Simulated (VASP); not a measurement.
Write the native input for VASP 6.6.1 that does the following.

| Property | Result |
| --- | --- |
| Task | single point |
| Functional | PBEsol |
| Potentials or basis | VASP PAW PBE potentials, release 64 (F, Li_sv) |
| Cutoff | 650 eV |
| k mesh | 1 × 1 × 1, shifted |
| Occupations | fermi-dirac, width 0.05 eV |
| Spin | collinear spin |
| Dipole correction | no |
| Further INCAR settings | LREAL = Auto; ALGO = Normal; EDIFF = 1e-06; NBANDS = 206; ISYM = -1 |

The structure of Li32F33 (a cell with a defect) lies in POSCAR:

```
Li32F33
1.0
    8.0151850000      0.0000000000      0.0000000000
    0.0000000000      8.0151850000      0.0000000000
    0.0000000000      0.0000000000      8.0151850000
F Li
33 32
Direct
    0.2475850000      0.9983430000      0.0002580000
    0.2477290000      0.9998990000      0.5001960000
    0.2482970000      0.4972410000      0.0002090000
    0.2027300000      0.4516050000      0.5001900000
    0.7486910000      0.9976410000      0.0002220000
    0.7558210000      0.0047670000      0.5002330000
    0.7493830000      0.4965520000      0.0002680000
    0.7509340000      0.4966690000      0.5001900000
    0.9978350000      0.2467820000      0.0002290000
    0.9906530000      0.2396220000      0.5001710000
    0.9971060000      0.7479590000      0.0002540000
    0.9955290000      0.7478160000      0.5002210000
    0.4990100000      0.2460750000      0.0002560000
    0.4988720000      0.2444760000      0.5002120000
    0.4982950000      0.7472390000      0.0002010000
    0.5435740000      0.7925180000      0.5000550000
    0.9981810000      0.9973130000      0.2498120000
    0.9981490000      0.9973530000      0.7505970000
    0.9951430000      0.4975660000      0.2469840000
    0.9951300000      0.4975710000      0.7534900000
    0.4979940000      0.0003530000      0.2470190000
    0.4979910000      0.0003070000      0.7533920000
    0.5035250000      0.4919790000      0.2451350000
    0.5037260000      0.4918220000      0.7553670000
    0.2486340000      0.2440910000      0.2469910000
    0.2486290000      0.2440810000      0.7534820000
    0.2430280000      0.7524920000      0.2451190000
    0.2428650000      0.7526870000      0.7553760000
    0.7483490000      0.2471430000      0.2497990000
    0.7484110000      0.2470960000      0.7506050000
    0.7513770000      0.7469500000      0.2470020000
    0.7513440000      0.7469530000      0.7534010000
    0.3730350000      0.6220110000      0.5003150000
    0.9976110000      0.9979060000      0.0002260000
    0.9928290000      0.0026940000      0.5001840000
    0.9995450000      0.4967380000      0.0002610000
    0.9822720000      0.4941340000      0.5002220000
    0.4987850000      0.9960010000      0.0002540000
    0.5015200000      0.0131020000      0.5001360000
    0.4980220000      0.4974930000      0.0002880000
    0.5273000000      0.4682620000      0.5005720000
    0.2477910000      0.2484900000      0.0002480000
    0.2452930000      0.2311990000      0.5002360000
    0.2485360000      0.7469730000      0.0002680000
    0.2193060000      0.7762930000      0.5006170000
    0.7489480000      0.2465610000      0.0002500000
    0.7537250000      0.2417930000      0.5001910000
    0.7470510000      0.7477480000      0.0002590000
    0.7641550000      0.7504190000      0.5001440000
    0.2483180000      0.9984290000      0.2428040000
    0.2482810000      0.9985490000      0.7577290000
    0.2481680000      0.4971150000      0.2546660000
    0.2481910000      0.4971510000      0.7459270000
    0.7481070000      0.9970480000      0.2492120000
    0.7481350000      0.9970920000      0.7512010000
    0.7495000000      0.4972860000      0.2428300000
    0.7495820000      0.4972550000      0.7577270000
    0.9984880000      0.2474340000      0.2492570000
    0.9984620000      0.2474370000      0.7512240000
    0.9970800000      0.7472020000      0.2428930000
    0.9969780000      0.7472420000      0.7576210000
    0.4982740000      0.2460290000      0.2428730000
    0.4983070000      0.2459600000      0.7576450000
    0.4983390000      0.7472930000      0.2546220000
    0.4984510000      0.7474200000      0.7459360000
```

These files were run (other wordings do the same):

INCAR

```
SYSTEM = Li32F33
PREC = Accurate ; ENCUT = 650
EDIFF = 1E-6 ; ISMEAR = -1
SIGMA = 0.05 ; LREAL = Auto
LASPH = .TRUE. ; NELM = 200
ALGO = Normal ; ISIF = 2
LWAVE = .FALSE. ; LCHARG = .FALSE.
ISPIN = 2 ; MAGMOM = 0 0 0 0.125 0 0 0 0 0 0 0 0 0 0 0 0 0 0 0 0 0 0 0 0 0 0 0 0 0 0 0 0 0.125 0 0 0 0.125 0 0 0 0.125 0 0.125 0 0.125 0 0 0 0 0 0 0.125 0.125 0 0 0 0 0 0 0 0 0 0 0 0
LORBIT = 11 ; GGA = PS
ISYM = -1 ; NBANDS = 206
GGA_COMPAT = .FALSE.
```

KPOINTS

```
explicit points
1
Reciprocal
  0.25000000   0.25000000   0.25000000 1
```

Potentials or basis: VASP PAW PBE potentials, release 64 (F, Li_sv).

Command:

```console
$ cat potpaw_PBE.64/F/POTCAR potpaw_PBE.64/Li_sv/POTCAR > POTCAR
$ mpirun -np 1 vasp_std > vasp.out
```

Results of the run:

```yaml
Pressure: 2.3 GPa
Largest_force: 0.021 eV/Å
Band_gap_on_the_k_mesh: 1.34 eV
Net_moment: 1.00 μB per cell
Site_moments: F +0.00, -0.00, +0.23, +0.01, +0.45 (each value once); Li +0.00, -0.00 (each value once) μB
Valence_electrons_inside_the_program's_atomic_spheres: F 6.13, 6.14, 6.12, 6.08, 6.02 (each value once); Li 2.07, 2.08, 2.09, 2.11, 2.06 (each value once)
```

Caveat: the PAW data sets were made with another functional, which shifts forces and pressure a little.

It took 10 min on 1 thread of Intel(R) Xeon(R) Platinum 8488C (Sapphire Rapids), with other jobs on the host, peak memory 1 GiB.
